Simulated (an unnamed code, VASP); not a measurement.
# One calculation of Sn2GeN2, two programs

INCAR

```
  ALGO = Normal
  EDIFF = 1E-7
  EDIFFG = -0.08
  ENCUT = 600
  GGA = PE
  IBRION = 2
  ISIF = 3
  ISMEAR = 0
  LASPH = T
  LCHARG = F
  LREAL = F
  LWAVE = F
  NELM = 80
  NSW = 36
  PREC = Accurate
  SIGMA = 0.15
```

Contents of KPOINTS:

```
k-points
0
Gamma
  3 3 2
```

The input POSCAR:

```
Sn2GeN2
1.0
    4.0500000000      0.0000000000      0.0000000000
   -2.0250000000      3.5074028900      0.0000000000
    0.0000000000      0.0000000000      6.4400000000
Sn Ge N
2 1 2
Direct
    0.3333333300      0.6666666700      0.6340000000
    0.6666666700      0.3333333300      0.3660000000
    0.0000000000      0.0000000000      0.0000000000
    0.6666666700      0.3333333300      0.7650000000
    0.3333333300      0.6666666700      0.2350000000
```

Input for the unnamed code:

```yaml
crystal:
  lattice:
    - [4.05, 0.0, 0.0]
    - [-2.025, 3.50740289, 0.0]
    - [0.0, 0.0, 6.44]
  atoms:
    - { symbol: Sn, position: [0.33333333, 0.66666667, 0.634] }
    - { symbol: Sn, position: [0.66666667, 0.33333333, 0.366] }
    - { symbol: Ge, position: [0.0, 0.0, 0.0] }
    - { symbol: "N", position: [0.66666667, 0.33333333, 0.765] }
    - { symbol: "N", position: [0.33333333, 0.66666667, 0.235] }
basis:
  ecutwfc: 420
kpoints:
  mp_grid: { grid: [3, 3, 2] }
hamiltonian:
  xc: pbe
scf:
  occupations: { method: gaussian, width: 0.15 }
  lower_state_search: "off"
output:
  forces: true
  stress: true
  eigenvalues: true
relax:
  adjacent_minimum: "off"
  f_tol: 0.08
  max_steps: 16
  cell: { stress_tol: 0.8 }
```

Alike in both runs: task relaxation of cell and atoms; functional PBE; k mesh 3 × 3 × 2; occupations gaussian, width 0.15 eV; no spin polarisation.

|  | VASP | unnamed code |
| --- | --- | --- |
| version | VASP 6.6.1 | unnamed code |
| potentials or method | VASP PAW PBE potentials, release 64 (Sn_d, Ge_d, N) | scalar-relativistic, plane waves, PAW |
| plane-wave cutoff (eV) | 600 | 420 |
| valence electrons in the cell | 52 | 52 |

|  | VASP | unnamed code | unnamed code less VASP |
| --- | --- | --- | --- |
| gap on the k mesh at the Fermi level, each at its own relaxed structure (eV) | 0.66 | 0.59 | -0.068 |
| relaxed volume (Å³/atom) | 17.23 | 17.82 | +0.590 |
| relaxed length of the cell vector where the two differ most in proportion (Å) | 8.385 | 8.845 | +0.4595 |

The k mesh is coarse, so the values compare programs but aren't converged.

Time and hardware:

|  | unnamed code | VASP |
| --- | --- | --- |
| wall time | 39 s | not given |
| run on | 1 thread | 1 core |
| processor | Intel Xeon Platinum 8259CL (Skylake/Cascade Lake) | Intel Xeon 6975P-C (Granite Rapids) |
| launch command | `dft run input.yaml --threads 1 --pin off --max-ram 2560MiB --backend cpu --events-out ev --progress --plain --runs-dir out` | `mpirun -np 1 vasp_std > vasp.out` |

Each run was timed once on a shared host, so it is rough. The unnamed code's time covers its whole relaxation, of 16 steps. The unnamed code was a development build. These times show the scale of the cost.
